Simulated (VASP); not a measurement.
# GaP (F-43m) in VASP: single point with PBE

Aim: the single point of GaP with PBE.

All numbers are computed with VASP 6.6.1; they aren't measurements. Logs are shortened: lines on timing, memory, paths and dates and some standing lists are left out, and cuts for length are marked.

## Step 1: The cell of the first run

The structure is cubic, space group F-43m (No. 216). The conventional cell has a = 5.451 Å, b = 5.451 Å, c = 5.451 Å, α = 90.00°, β = 90.00°, γ = 90.00°. Ga (site symmetry -43m) has 4 P at 2.36 Å within 3.1 Å. Within 3.1 Å of P (site symmetry -43m) lie 4 Ga at 2.36 Å.

## Step 2: Single point, PBE

INCAR reads:

```
SYSTEM = GaP
PREC = Accurate
ENCUT = 500
EDIFF = 1E-6
ISMEAR = 1
SIGMA = 0.01
LREAL = .FALSE.
LASPH = .TRUE.
NELM = 120
ALGO = Normal
ISIF = 2
LWAVE = .FALSE.
LCHARG = .TRUE.
GGA = PE
LELF = .TRUE.
LVHAR = .TRUE.
NBANDS = 16
GGA_COMPAT = .FALSE.
```

KPOINTS reads:

```
regular mesh
0
G
  8 8 8
  0 0 0
```

POSCAR reads:

```
GaP
1.0
    0.0000000000      2.7252500963      2.7252500963
    2.7252500963      0.0000000000      2.7252500963
    2.7252500963      2.7252500963      0.0000000000
Ga P
1 1
Direct
    0.0000000000      0.0000000000      0.0000000000
    0.7500000000      0.7500000000      0.7500000000
```

Potentials or basis: VASP PAW PBE potentials, release 64 (Ga_d, P).

On the command line:

```
> cat potpaw_PBE.64/Ga_d/POTCAR potpaw_PBE.64/P/POTCAR > POTCAR
> mpirun -np 1 vasp_std > vasp.out
```

OUTCAR:

```text
SYSTEM = GaP
   PREC = Accurate
   ENCUT = 500
   EDIFF = 1E-6
   ISMEAR = 1
   LREAL = .FALSE.
   LASPH = .TRUE.
   NELM = 120
   ISIF = 2
   GGA = PE

 ion  position               nearest neighbor table
   1  0.000  0.000  0.000-   2 2.36   2 2.36   2 2.36   2 2.36
   2  0.750  0.750  0.750-   1 2.36   1 2.36   1 2.36   1 2.36

  LATTYP: Found a face centered cubic cell.
 ALAT       =     5.4505001926

  Lattice vectors:

 A1 = (   0.0000000000,   2.7252500963,   2.7252500963)
 A2 = (   2.7252500963,   0.0000000000,   2.7252500963)
 A3 = (   2.7252500963,   2.7252500963,   0.0000000000)

Analysis of symmetry for initial positions (statically):
=====================================================================
 Subroutine PRICEL returns:
 Original cell was already a primitive cell.

 Routine SETGRP: Setting up the symmetry group for a
 face centered cubic supercell.

 Subroutine GETGRP returns: Found 24 space group operations
 (whereof 24 operations were pure point group operations)
 out of a pool of 48 trial point group operations.

The static configuration has the point symmetry T_d .

Analysis of symmetry for dynamics (positions and initial velocities):
=====================================================================
 Subroutine PRICEL returns:
 Original cell was already a primitive cell.

 Routine SETGRP: Setting up the symmetry group for a
 face centered cubic supercell.

 Subroutine GETGRP returns: Found 24 space group operations
 (whereof 24 operations were pure point group operations)
 out of a pool of 48 trial point group operations.

The dynamic configuration has the point symmetry T_d .

 Subroutine INISYM returns: Found 24 space group operations
 (whereof 24 operations are pure point group operations),
 and found     1 'primitive' translations

----------------------------------------------------------------------------------------

                                     Primitive cell

  volume of cell :      40.4808

  direct lattice vectors                    reciprocal lattice vectors
     0.000000000  2.725250096  2.725250096    -0.183469400  0.183469400  0.183469400
     2.725250096  0.000000000  2.725250096     0.183469400 -0.183469400  0.183469400
     2.725250096  2.725250096  0.000000000     0.183469400  0.183469400 -0.183469400

[... 73 lines left out ...]
 SYSTEM =  GaP
   PREC   = accura    normal or accurate (medium, high low for compatibility)
   ISTART =      0    job   : 0-new  1-cont  2-samecut
   ICHARG =      2    charge: 1-file 2-atom 10-const
   ISPIN  =      1    spin polarized calculation?
   LNONCOLLINEAR =      F non collinear calculations
   LSORBIT =      F    spin-orbit coupling
   LASPH  =      T    aspherical Exc in radial PAW
   ENCUT  =  500.0 eV  36.75 Ry    6.06 a.u.   7.03  7.03  7.03*2*pi/ulx,y,z
   NELM   =    120;   NELMIN=  2; NELMDL= -5     # of ELM steps
   EDIFF  = 0.1E-05   stopping-criterion for ELM
   LREAL  =      F    real-space projection
   EDIFFG = 0.1E-04   stopping-criterion for IOM
   NSW    =      0    number of steps for IOM
   IBRION =     -1    ionic relax: 0-MD 1-quasi-New 2-CG
   NFREE  =      0    steps in history (QN), initial steepest desc. (CG)
   ISIF   =      2    stress and relaxation
   ISYM   =      2    0-nonsym 1-usesym 2-fastsym
   POTIM  = 0.5000    time-step for ionic-motion
   TEBEG  =    0.0;   TEEND  =   0.0 temperature during run
   PSTRESS=    0.0 pullay stress
   NELECT =      18.0000    total number of electrons
   NUPDOWN=      -1.0000    fix difference up-down
   EMIN   =  10.00;   EMAX   =-10.00  energy-range for DOS
   EFERMI =   0.00;   METHOD = LEGACY
   ISMEAR =     1;   SIGMA  =   0.01  broadening in eV -4-tet -1-fermi 0-gaus
   EFERMI_NEDOS =   21; number of points for ismear=-14 and -15
   IALGO  =     38    algorithm
   IMIX   =      4    mixing-type and parameters
     AMIX     =   0.40;   BMIX     =  1.00
     AMIX_MAG =   1.60;   BMIX_MAG =  1.00
  volume/ion in A,a.u.               =      20.24       136.59
  Fermi-wavevector in a.u.,A,eV,Ry     =   1.249538  2.361284 21.243375  1.561344
  Thomas-Fermi vector in A             =   2.383573
   LORBIT       =      0    0 simple, 1 ext, 2 COOP (PROOUT), +10 PAW based schemes
   GGA     = PE    functional components
   LHFCALC =     F    Hartree Fock is set to
   AEXX    =    0.0000 exact exchange contribution
   IVDW    =     0    specifies the selected vdW correction
   LEPSILON=     F    determine dielectric tensor
   LRPA    =     F    only Hartree local field effects (RPA)
 non-spin polarized calculation
 Methfessel and Paxton  Order N= 1 SIGMA  =   0.01
  energy-cutoff  :      500.00
  volume of cell :       40.48
 maximum number of plane-waves:      1056
   NGX = 13   NGY = 13   NGZ = 13

 number of electron      18.0000016 magnetization

 Free energy of the ion-electron system (eV)
  ---------------------------------------------------
  ext. energy  EPLUGINS =         0.00000000
  ---------------------------------------------------
  free energy    TOTEN  =        -9.11601239 eV

  energy without entropy =       -9.11601239  energy(sigma->0) =       -9.11601239

 E-fermi :   4.7646     XC(G=0):  -9.8328

 val. band max:        4.6525851988   @ k =   0.0000   0.0000   0.0000
 cond. band min:       6.2942482313   @ k =   0.3750   0.3750   0.0000
 fundamental gap:      1.6416630325
 Fermi energy:         4.7645961377

 k-point     1 :       0.0000    0.0000    0.0000
  band No.  band energies     occupation
      1      -9.8988      2.00000
      2      -9.8988      2.00000
      3      -9.8988      2.00000
      4      -9.7991      2.00000
      5      -9.7991      2.00000
      6      -7.8392      2.00000
[... 433 lines left out ...]
      3      -9.8559      2.00000
      4      -9.8042      2.00000
      5      -9.7918      2.00000
      6      -5.3673      2.00000
[... 8 lines left out ...]
     15      16.6576      0.00000
     16      17.1623      0.00000

 [... further k-points ...]
[... 5 lines left out ...]
  --------------------------------------------------------------------------------------
  -------------------------------------------------------------------------------------
  Total        0.6243887      0.6243887      0.6243887     -0.0000000      0.0000000      0.0000000
  in kB       24.7124932     24.7124932     24.7124932     -0.0000000      0.0000000      0.0000000
  external PRESSURE =      24.7124932 kB  Pullay stress =       0.0000000 kB

 VOLUME and BASIS-vectors are now :
 -----------------------------------------------------------------------------
  energy-cutoff  :      500.00
  volume of cell :       40.48
      direct lattice vectors                 reciprocal lattice vectors
     0.000000000  2.725250096  2.725250096    -0.183469400  0.183469400  0.183469400
     2.725250096  0.000000000  2.725250096     0.183469400 -0.183469400  0.183469400
     2.725250096  2.725250096  0.000000000     0.183469400  0.183469400 -0.183469400

 POSITION                                       TOTAL-FORCE (eV/Angst)
 -----------------------------------------------------------------------------------
      0.00000      0.00000      0.00000        -0.000000     -0.000000      0.000000
      4.08788      4.08788      4.08788         0.000000      0.000000     -0.000000
 -----------------------------------------------------------------------------------
    total drift:                               -0.000001     -0.000001     -0.000001

  FREE ENERGIE OF THE ION-ELECTRON SYSTEM (eV)
  ---------------------------------------------------
  free  energy   TOTEN  =        -9.1160123936 eV

  energy  without entropy=       -9.1160123936  energy(sigma->0) =       -9.11601239
```

OSZICAR:

```text
N       E                     dE             d eps       ncg     rms          rms(c)
DAV:   1     0.801436771733E+02    0.80144E+02   -0.87548E+03   960   0.158E+03
DAV:   2    -0.329107085695E+01   -0.83435E+02   -0.79398E+02  1056   0.303E+02
DAV:   3    -0.929108518518E+01   -0.60000E+01   -0.59795E+01  1232   0.645E+01
DAV:   4    -0.938358054322E+01   -0.92495E-01   -0.92469E-01  1064   0.864E+00
DAV:   5    -0.938540990549E+01   -0.18294E-02   -0.18292E-02  1264   0.106E+00    0.425E+00
DAV:   6    -0.914233256292E+01    0.24308E+00   -0.37859E-01  1424   0.105E+01    0.282E+00
DAV:   7    -0.911516695039E+01    0.27166E-01   -0.95345E-02  1272   0.207E+00    0.112E+00
DAV:   8    -0.911546499661E+01   -0.29805E-03   -0.13307E-02  1104   0.139E+00    0.199E-01
DAV:   9    -0.911587007855E+01   -0.40508E-03   -0.13199E-03  1200   0.495E-01    0.797E-02
DAV:  10    -0.911594171311E+01   -0.71635E-04   -0.11238E-04  1400   0.118E-01    0.389E-02
DAV:  11    -0.911600902553E+01   -0.67312E-04   -0.96131E-05  1112   0.799E-02    0.500E-03
DAV:  12    -0.911601210127E+01   -0.30757E-05   -0.26051E-06  1056   0.205E-02    0.314E-03
DAV:  13    -0.911601239360E+01   -0.29233E-06   -0.77196E-07   976   0.750E-03
   1 F= -.91160124E+01 E0= -.91160124E+01  d E =0.134055E-56
```

stdout:

```text
POSCAR found type information on POSCAR GaP
 POSCAR found :  2 types and       2 ions
 scaLAPACK will be used
 LDA part: xc-table for (Slater+PW92), standard interpolation
 POSCAR, INCAR and KPOINTS ok, starting setup
 FFT: planning ... GRIDC
 FFT: planning ... GRID_SOFT
 FFT: planning ... GRID
 WAVECAR not read
 entering main loop
```

It took 33 s on 1 thread of Intel Xeon 8259CL, shared host; peak memory 0.16 GiB.

Results:

| Quantity | Value |
| --- | --- |
| Free energy | -9.1160 eV |
| Pressure | 2.5 GPa |
| Band gap on the k mesh | 1.64 eV (least direct gap 1.83 eV) |

Levels at points of the mesh, in eV from the valence-band top:
```
           k point  band 6  band 7  band 8  band 9  band 10  band 11  band 12  band 13
(0.00, 0.00, 0.00)  -12.49    0.00    0.00    0.00     1.83     3.89     3.89     3.89
(0.50, 0.00, 0.00)  -10.43   -6.63   -1.12   -1.12     1.67     4.72     4.72     8.29
(0.50, 0.50, 0.00)   -9.53   -6.75   -2.68   -2.68     1.65     1.82    10.60    10.60
```
